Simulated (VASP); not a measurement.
# CaO (Immm) in VASP: a series of runs

CaO is run at these levels: r2SCAN; tasks: single point.

Everything below comes from runs of VASP 6.6.1. Logs are shortened: lines on timing, memory, paths and dates and some standing lists are left out, and cuts for length are marked.

**1. The cell of the first run**

The structure is orthorhombic, space group Immm (No. 71). The conventional cell has a = 3.429 Å, b = 3.498 Å, c = 4.898 Å, α = 90.00°, β = 90.00°, γ = 90.00°. Within 3.2 Å of Ca (site symmetry mmm) lie 6 O at 2.45 Å. Within 3.2 Å of O (site symmetry mmm) lie 6 Ca at 2.45 Å.

**2. Single point, r2SCAN (strain -0.0200 x Voigt [0, 0, 0, 0, 0, 1])**

POSCAR reads:

```
CaO
1.0
   -0.0244900000      2.4490000000      2.4490000000
    2.4490000000     -0.0244900000      2.4490000000
    2.4245100000      2.4245100000      0.0000000000
Ca O
1 1
Direct
    0.0000000000      0.0000000000      0.0000000000
    0.5000000000      0.5000000000      0.5000000000
```

INCAR.step1 reads:

```
  PREC = Accurate
  ENCUT = 520
  ISMEAR = 0
  SIGMA = 0.05
  LREAL = False
  LASPH = True
  NELM = 100
  NBANDS = 15
  GGA = PE
  ALGO = Normal
  EDIFF = 1E-4
  LWAVE = True
  LCHARG = False
```

INCAR.step2 reads:

```
  PREC = Accurate
  ENCUT = 520
  EDIFF = 1E-6
  ISMEAR = 0
  SIGMA = 0.05
  LREAL = False
  LASPH = True
  NELM = 100
  ALGO = Normal
  ISIF = 2
  LWAVE = False
  LCHARG = False
  METAGGA = R2SCAN
  LMIXTAU = True
  NBANDS = 15
  ISTART = 1
```

KPOINTS reads:

```
Automatic mesh
0
Gamma
  8 8 8
```

Potentials or basis: VASP PAW PBE potentials, release 64 (Ca_sv, O).

Launch:

```console
$ cat potpaw_PBE.64/Ca_sv/POTCAR potpaw_PBE.64/O/POTCAR > POTCAR
$ cp INCAR.step1 INCAR
$ mpirun -np 1 vasp_std > vasp.out
$ cp INCAR.step2 INCAR
$ mpirun -np 1 vasp_std > vasp.out
```

OUTCAR:

```text
PREC = Accurate
   ENCUT = 520
   EDIFF = 1E-6
   ISMEAR = 0
   LREAL = False
   LASPH = True
   NELM = 100
   ISIF = 2
   METAGGA = R2SCAN
   ISTART = 1

 ion  position               nearest neighbor table
   1  0.000  0.000  0.000-   2 2.45   2 2.45   2 2.45   2 2.45   2 2.45   2 2.45
   2  0.500  0.500  0.500-   1 2.45   1 2.45   1 2.45   1 2.45   1 2.45   1 2.45

  LATTYP: Found a body centered orthorhombic cell.
 ALAT       =     3.4287749241
 B/A-ratio  =     1.0202020202
 C/A-ratio  =     1.4284985479

  Lattice vectors:

 A1 = (   0.0244900000,  -2.4490000000,  -2.4490000000)
 A2 = (  -0.0244900000,   2.4490000000,  -2.4490000000)
 A3 = (   2.4490000000,  -0.0244900000,   2.4490000000)

Analysis of symmetry for initial positions (statically):
=====================================================================
 Subroutine PRICEL returns:
 Original cell was already a primitive cell.

 Routine SETGRP: Setting up the symmetry group for a
 body centered orthorhombic supercell.

 Subroutine GETGRP returns: Found  8 space group operations
 (whereof  8 operations were pure point group operations)
 out of a pool of  8 trial point group operations.

The static configuration has the point symmetry D_2h.

Analysis of symmetry for dynamics (positions and initial velocities):
=====================================================================
 Subroutine PRICEL returns:
 Original cell was already a primitive cell.

 Routine SETGRP: Setting up the symmetry group for a
 body centered orthorhombic supercell.

 Subroutine GETGRP returns: Found  8 space group operations
 (whereof  8 operations were pure point group operations)
 out of a pool of  8 trial point group operations.

The dynamic configuration has the point symmetry D_2h.

 Subroutine INISYM returns: Found  8 space group operations
 (whereof  8 operations are pure point group operations),
 and found     1 'primitive' translations

----------------------------------------------------------------------------------------

                                     Primitive cell

  volume of cell :      29.3733

  direct lattice vectors                    reciprocal lattice vectors
    -0.024490000  2.449000000  2.449000000    -0.202143530  0.202143530  0.204164965
     2.449000000 -0.024490000  2.449000000     0.202143530 -0.202143530  0.204164965
     2.424510000  2.424510000  0.000000000     0.206227238  0.206227238 -0.204164965

  length of vectors
     3.463495598  3.463495598  3.428774924     0.351293818  0.351293818  0.356009382

  position of ions in fractional coordinates (direct lattice)
     0.000000000  0.000000000  0.000000000
[... 91 lines left out ...]
   EMIN   =  10.00;   EMAX   =-10.00  energy-range for DOS
   EFERMI =   0.00;   METHOD = LEGACY
   ISMEAR =     0;   SIGMA  =   0.05  broadening in eV -4-tet -1-fermi 0-gaus
   EFERMI_NEDOS =   21; number of points for ismear=-14 and -15
   IALGO  =     38    algorithm
   IMIX   =      4    mixing-type and parameters
     AMIX     =   0.40;   BMIX     =  1.00
     AMIX_MAG =   1.60;   BMIX_MAG =  1.00
  volume/ion in A,a.u.               =      14.69        99.11
  Fermi-wavevector in a.u.,A,eV,Ry     =   1.336997  2.526558 24.321253  1.787562
  Thomas-Fermi vector in A             =   2.465580
   LORBIT       =      0    0 simple, 1 ext, 2 COOP (PROOUT), +10 PAW based schemes
   METAGGA = R2SCAN    functional components
   LHFCALC =     F    Hartree Fock is set to
   AEXX    =    0.0000 exact exchange contribution
   IVDW    =     0    specifies the selected vdW correction
   LEPSILON=     F    determine dielectric tensor
   LRPA    =     F    only Hartree local field effects (RPA)
 non-spin polarized calculation
 Gauss-broadening in eV      SIGMA  =   0.05
  energy-cutoff  :      520.00
  volume of cell :       29.37
 maximum number of plane-waves:       811
 NGX is ok and might be reduce to    28

 number of electron      16.0000004 magnetization

 Free energy of the ion-electron system (eV)
  ---------------------------------------------------
  ext. energy  EPLUGINS =         0.00000000
  ---------------------------------------------------
  free energy    TOTEN  =       -19.42400698 eV

  energy without entropy =      -19.42400698  energy(sigma->0) =      -19.42400698

 E-fermi :   2.1160     XC(G=0): -10.7792

 val. band max:        1.7444878341   @ k =   0.0000   0.0000   0.0000
 cond. band min:       5.9025245408   @ k =   0.5000   0.5000   0.0000
 fundamental gap:      4.1580367066
 Fermi energy:         2.1159688754

 k-point     1 :       0.0000    0.0000    0.0000
  band No.  band energies     occupation
      1     -37.5956      2.00000
      2     -17.5239      2.00000
      3     -17.5225      2.00000
      4     -17.5208      2.00000
      5     -14.6570      2.00000
      6       1.6770      2.00000
      7       1.7090      2.00000
      8       1.7445      2.00000
      9       6.6702      0.00000
     10       8.3193      0.00000
     11       8.4136      0.00000
     12       8.5092      0.00000
     13       9.9158      0.00000
     14       9.9170      0.00000
[... 401 lines left out ...]
      2     -17.9470      2.00000
      3     -17.5742      2.00000
      4     -17.5675      2.00000
      5     -14.1805      2.00000
      6       0.3416      2.00000
      7       1.2815      2.00000
      8       1.3729      2.00000
      9       7.7190      0.00000
     10       8.3847      0.00000
     11       9.4977      0.00000
     12       9.5953      0.00000
     13      10.5092      0.00000
     14      11.4531      0.00000
     15      18.3043      0.00000

 [... further k-points ...]

------------------------ aborting loop because EDIFF is reached ----------------------------------------

  FORCE on cell =-STRESS in cart. coord.  units (eV):
  Direction    XX          YY          ZZ          XY          YZ          ZX
  --------------------------------------------------------------------------------------
  -------------------------------------------------------------------------------------
  Total       -1.0375514     -1.0375514     -1.0445697      0.2828812      0.0000000      0.0000000
  in kB      -56.5935968    -56.5935968    -56.9764095     15.4298493      0.0000000      0.0000000
  external PRESSURE =     -56.7212010 kB  Pullay stress =       0.0000000 kB

 VOLUME and BASIS-vectors are now :
 -----------------------------------------------------------------------------
  energy-cutoff  :      520.00
  volume of cell :       29.37
      direct lattice vectors                 reciprocal lattice vectors
    -0.024490000  2.449000000  2.449000000    -0.202143530  0.202143530  0.204164965
     2.449000000 -0.024490000  2.449000000     0.202143530 -0.202143530  0.204164965
     2.424510000  2.424510000  0.000000000     0.206227238  0.206227238 -0.204164965

 POSITION                                       TOTAL-FORCE (eV/Angst)
 -----------------------------------------------------------------------------------
      0.00000      0.00000      0.00000         0.000000      0.000000      0.000000
      2.42451      2.42451      2.44900        -0.000000     -0.000000     -0.000000
 -----------------------------------------------------------------------------------
    total drift:                                0.000000      0.000000      0.000000

  FREE ENERGIE OF THE ION-ELECTRON SYSTEM (eV)
  ---------------------------------------------------
  free  energy   TOTEN  =       -19.4240069785 eV

  energy  without entropy=      -19.4240069785  energy(sigma->0) =      -19.42400698
```

OSZICAR.step1:

```text
N       E                     dE             d eps       ncg     rms          rms(c)
DAV:   1     0.123897593760E+03    0.12390E+03   -0.83001E+03  2850   0.107E+03
DAV:   2    -0.901153996541E+01   -0.13291E+03   -0.12364E+03  3568   0.285E+02
DAV:   3    -0.143596868258E+02   -0.53481E+01   -0.53084E+01  3446   0.591E+01
DAV:   4    -0.145025945168E+02   -0.14291E+00   -0.14284E+00  4004   0.878E+00
DAV:   5    -0.145044158905E+02   -0.18214E-02   -0.18213E-02  3373   0.887E-01    0.857E+00
DAV:   6    -0.128837403780E+02    0.16207E+01   -0.53695E+00  3159   0.219E+01    0.377E+00
DAV:   7    -0.127956719344E+02    0.88068E-01   -0.42996E-01  3088   0.661E+00    0.183E+00
DAV:   8    -0.127927605638E+02    0.29114E-02   -0.78189E-02  3648   0.302E+00    0.407E-01
DAV:   9    -0.127915460136E+02    0.12146E-02   -0.42143E-03  2948   0.533E-01    0.114E-01
DAV:  10    -0.127922623176E+02   -0.71630E-03   -0.79793E-04  3508   0.249E-01    0.514E-02
DAV:  11    -0.127922359056E+02    0.26412E-04   -0.39318E-05  2601   0.827E-02
   1 F= -.12792236E+02 E0= -.12792236E+02  d E =-.594569E-16
```

Run time: 1.7 min. Hardware: 1 thread of Intel Xeon 8481C, shared host; peak memory 0.2 GiB.

What came out:

```
Free energy            : -19.4240 eV
Pressure               : -5.7 GPa
Band gap on the k mesh : 4.16 eV (least direct gap 4.53 eV)
```

Stress tensor (GPa, compression positive):
```
-5.66  1.54  0.00
 1.54 -5.66  0.00
 0.00  0.00 -5.70
```

Levels at points of the mesh, in eV from the valence-band top:
```tsv
k point	band 5	band 6	band 7	band 8	band 9	band 10	band 11	band 12
(0.00, 0.00, 0.00)	-16.40	-0.07	-0.04	0.00	4.93	6.57	6.67	6.76
(0.50, 0.00, 0.00)	-15.36	-2.52	-1.13	-1.05	7.36	8.60	8.72	8.74
(0.50, 0.50, 0.00)	-16.18	-1.35	-0.47	-0.37	4.16	8.31	9.27	9.80
(0.00, 0.00, 0.50)	-15.36	-2.51	-1.19	-1.12	7.40	8.67	8.73	8.80
(0.50, 0.00, 0.50)	-16.18	-1.35	-0.42	-0.42	4.16	8.30	9.26	9.81
```

Caveat: the cell differs from its parent crystal (strain -0.0200 x Voigt [0, 0, 0, 0, 0, 1]); the cell stands under tension; the PAW data sets were made with another functional, which shifts forces and pressure a little.

**3. Single point, r2SCAN (strain -0.0100 x Voigt [0, 0, 0, 0, 0, 1])**

POSCAR reads:

```
CaO
1.0
   -0.0122450000      2.4490000000      2.4490000000
    2.4490000000     -0.0122450000      2.4490000000
    2.4367550000      2.4367550000      0.0000000000
Ca O
1 1
Direct
    0.0000000000      0.0000000000      0.0000000000
    0.5000000000      0.5000000000      0.5000000000
```

INCAR.step1 reads:

```
SYSTEM = CaO
PREC     = Accurate       ! precision mode
ENCUT    = 520            ! plane-wave cutoff, eV
ISMEAR   = 0              ! smearing method
SIGMA    = 0.05           ! smearing width, eV
LREAL    = .FALSE.        ! projectors in reciprocal space
LASPH    = .TRUE.         ! aspherical terms in the spheres
NELM     = 60             ! most SCF steps
NBANDS   = 15             ! bands
GGA      = PE             ! functional
ALGO     = Normal         ! electronic algorithm
EDIFF    = 1E-4           ! SCF threshold, eV
LWAVE    = .TRUE.         ! write WAVECAR
LCHARG   = .FALSE.        ! write CHGCAR
```

INCAR.step2 reads:

```
SYSTEM = CaO
PREC     = Accurate       ! precision mode
ENCUT    = 520            ! plane-wave cutoff, eV
EDIFF    = 1E-6           ! SCF threshold, eV
ISMEAR   = 0              ! smearing method
SIGMA    = 0.05           ! smearing width, eV
LREAL    = .FALSE.        ! projectors in reciprocal space
LASPH    = .TRUE.         ! aspherical terms in the spheres
NELM     = 60             ! most SCF steps
ALGO     = Normal         ! electronic algorithm
ISIF     = 2              ! what is computed and relaxed
LWAVE    = .FALSE.        ! write WAVECAR
LCHARG   = .FALSE.        ! write CHGCAR
METAGGA  = R2SCAN         ! meta-GGA
LMIXTAU  = .TRUE.       
NBANDS   = 15             ! bands
ISTART   = 1
```

KPOINTS reads:

```
regular mesh
0
G
  8 8 8
  0 0 0
```

Potentials or basis: VASP PAW PBE potentials, release 64 (Ca_sv, O).

Launch:

```console
$ cat potpaw_PBE.64/Ca_sv/POTCAR potpaw_PBE.64/O/POTCAR > POTCAR
$ cp INCAR.step1 INCAR
$ mpirun -np 1 vasp_std > vasp.out
$ cp INCAR.step2 INCAR
$ mpirun -np 1 vasp_std > vasp.out
```

Run time: 68 s. Hardware: 1 thread of Intel Xeon 8481C, shared host; peak memory 0.2 GiB.

Results (log left out):

- Free energy: -19.4261 eV
- Pressure: -5.7 GPa
- Band gap on the k mesh: 4.18 eV (least direct gap 4.55 eV)

Stress tensor (GPa, compression positive):
```
-5.67  0.77  0.00
 0.77 -5.67  0.00
 0.00  0.00 -5.68
```

Levels at points of the mesh, in eV from the valence-band top:
```tsv
k point	band 5	band 6	band 7	band 8	band 9	band 10	band 11	band 12
(0.00, 0.00, 0.00)	-16.38	-0.03	-0.02	0.00	4.95	6.64	6.69	6.74
(0.50, 0.00, 0.00)	-15.34	-2.49	-1.11	-1.07	7.40	8.67	8.73	8.75
(0.50, 0.50, 0.00)	-16.16	-1.33	-0.42	-0.38	4.18	8.33	9.29	9.82
(0.00, 0.00, 0.50)	-15.34	-2.49	-1.14	-1.10	7.42	8.70	8.75	8.76
(0.50, 0.00, 0.50)	-16.16	-1.33	-0.40	-0.40	4.18	8.32	9.28	9.83
```

Caveat: the cell differs from its parent crystal (strain -0.0100 x Voigt [0, 0, 0, 0, 0, 1]); the cell stands under tension; the PAW data sets were made with another functional, which shifts forces and pressure a little.

**4. Single point, r2SCAN (strain +0.0025 x Voigt [0, 0, 0, 0, 0, 1])**

POSCAR reads:

```
CaO
1.0
    0.0030612500      2.4490000000      2.4490000000
    2.4490000000      0.0030612500      2.4490000000
    2.4520612500      2.4520612500      0.0000000000
Ca O
1 1
Direct
    0.0000000000      0.0000000000      0.0000000000
    0.5000000000      0.5000000000      0.5000000000
```

INCAR.step1 reads:

```
SYSTEM = CaO
  PREC = Accurate
  ENCUT = 520
  ISMEAR = 0
  SIGMA = 0.05
  LREAL = .FALSE.
  LASPH = .TRUE.
  NELM = 80
  NBANDS = 15
  GGA = PE
  ALGO = Normal
  EDIFF = 1E-4
  LWAVE = .TRUE.
  LCHARG = .FALSE.
```

INCAR.step2 reads:

```
SYSTEM = CaO
  PREC = Accurate
  ENCUT = 520
  EDIFF = 1E-7
  ISMEAR = 0
  SIGMA = 0.05
  LREAL = .FALSE.
  LASPH = .TRUE.
  NELM = 80
  ALGO = Normal
  ISIF = 2
  LWAVE = .FALSE.
  LCHARG = .FALSE.
  METAGGA = R2SCAN
  LMIXTAU = .TRUE.
  NBANDS = 15
  ISTART = 1
```

KPOINTS reads:

```
Automatic mesh
0
G
  8 8 8
  0 0 0
```

Launch:

```console
$ cat potpaw_PBE.64/Ca_sv/POTCAR potpaw_PBE.64/O/POTCAR > POTCAR
$ cp INCAR.step1 INCAR
$ mpirun -np 1 vasp_std > vasp.out
$ cp INCAR.step2 INCAR
$ mpirun -np 1 vasp_std > vasp.out
```

Run time: 2.6 min. Hardware: 1 thread of Intel Xeon Platinum 8488C (Sapphire Rapids), shared host; peak memory 0.19 GiB.

It converged, with:

* Free energy: -19.4267 eV
* Pressure: -5.7 GPa
* Band gap on the k mesh: 4.19 eV (least direct gap 4.57 eV)

Stress tensor (GPa, compression positive):
```
-5.69 -0.19  0.00
-0.19 -5.69  0.00
 0.00  0.00 -5.69
```

Levels at points of the mesh, in eV from the valence-band top:
| k point | band 5 | band 6 | band 7 | band 8 | band 9 | band 10 | band 11 | band 12 |
| --- | --- | --- | --- | --- | --- | --- | --- | --- |
| (0.00, 0.00, 0.00) | -16.37 | -0.01 | 0.00 | 0.00 | 4.96 | 6.69 | 6.70 | 6.71 |
| (0.50, 0.00, 0.00) | -15.33 | -2.48 | -1.10 | -1.09 | 7.42 | 8.72 | 8.74 | 8.76 |
| (0.50, 0.50, 0.00) | -16.15 | -1.32 | -0.39 | -0.38 | 4.19 | 8.34 | 9.30 | 9.84 |
| (0.00, 0.00, 0.50) | -15.33 | -2.48 | -1.09 | -1.08 | 7.42 | 8.71 | 8.73 | 8.76 |
| (0.50, 0.00, 0.50) | -16.15 | -1.32 | -0.39 | -0.39 | 4.19 | 8.34 | 9.30 | 9.84 |

Caveat: the cell differs from its parent crystal (strain +0.0025 x Voigt [0, 0, 0, 0, 0, 1]); the cell stands under tension; the PAW data sets were made with another functional, which shifts forces and pressure a little.

**5. Summary**

| cell | gap on the mesh (eV) | pressure (GPa) |
| --- | --- | --- |
| a = 3.463, b = 3.463, c = 3.429 Å, angles 60.3, 60.3, 60.7°, 2 atoms | 4.16 | -5.7 |
| a = 3.463, b = 3.463, c = 3.446 Å, angles 60.2, 60.2, 60.3°, 2 atoms | 4.18 | -5.7 |
| a = 3.463, b = 3.463, c = 3.468 Å, angles 60.0°, 2 atoms | 4.19 | -5.7 |

Alike in all rows: task single point; level r2SCAN; potentials or basis VASP PAW PBE potentials, release 64 (Ca_sv, O); no spin polarisation; k mesh 8 × 8 × 8; cutoff (eV) 520; smearing gaussian 0.05 eV.

Caveats: the cell stands under tension; the PAW data sets were made with another functional, which shifts forces and pressure a little.

Absolute energies hang on the potentials; compare differences alone.
